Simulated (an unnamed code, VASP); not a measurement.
**Sr2Ga in VASP and in the unnamed code**

```
Sr Ga
1.0
     4.22597    0.00000    0.00000
    -2.11298    3.65979    0.00000
     0.00000    0.00000    7.99732
Sr Ga
2 1
Direct
  0.33333 0.66667 0.27171
  0.66667 0.33333 0.72829
  0.00000 0.00000 0.00000
```

Change from the starting cell: species swapped into the PtSe2 type (P-3m1, No. 164).

Alike in both runs: functional PBE; k mesh 6 × 6 × 4; occupations gaussian, width 0.1 eV; no spin polarisation.

The unnamed code relaxed the structure, and its values are those at the end. VASP's run is a single point on that final structure, the one shown.

```csv
,VASP,unnamed code
version,VASP 6.6.1,unnamed code
potentials or method,"VASP PAW PBE potentials, release 64 (Sr_sv, Ga_d)","scalar-relativistic, plane waves, PAW"
plane-wave cutoff (eV),520,420
valence electrons in the cell,33,33
```

The unnamed code gave:

```
gap on the k mesh at the Fermi level (eV) : none
pressure (GPa)                            : 0.1
```

Question: What did VASP give for the same quantities?

Answer: gap on the k mesh at the Fermi level (eV): none; pressure (GPa): 0.2.

A gap of «none» marks a metal or a gap that the smearing closes.

Run times:

|  | VASP | unnamed code |
| --- | --- | --- |
| wall time | not given | 57 s |
| run on | 1 core | 1 thread |
| processor | virtual AMD Turin | AMD EPYC 7B13 (Zen 3) |
| launch command | `mpirun -np 1 vasp_std > vasp.out` | `dft run input.yaml --threads 1 --pin off --max-ram 2560MiB --backend cpu --events-out ev --progress --plain --runs-dir out` |

Each time is that of a single run on a host shared with other jobs, which can slow it. The unnamed code's time covers its whole relaxation, of 23 steps. The unnamed code was a development build.
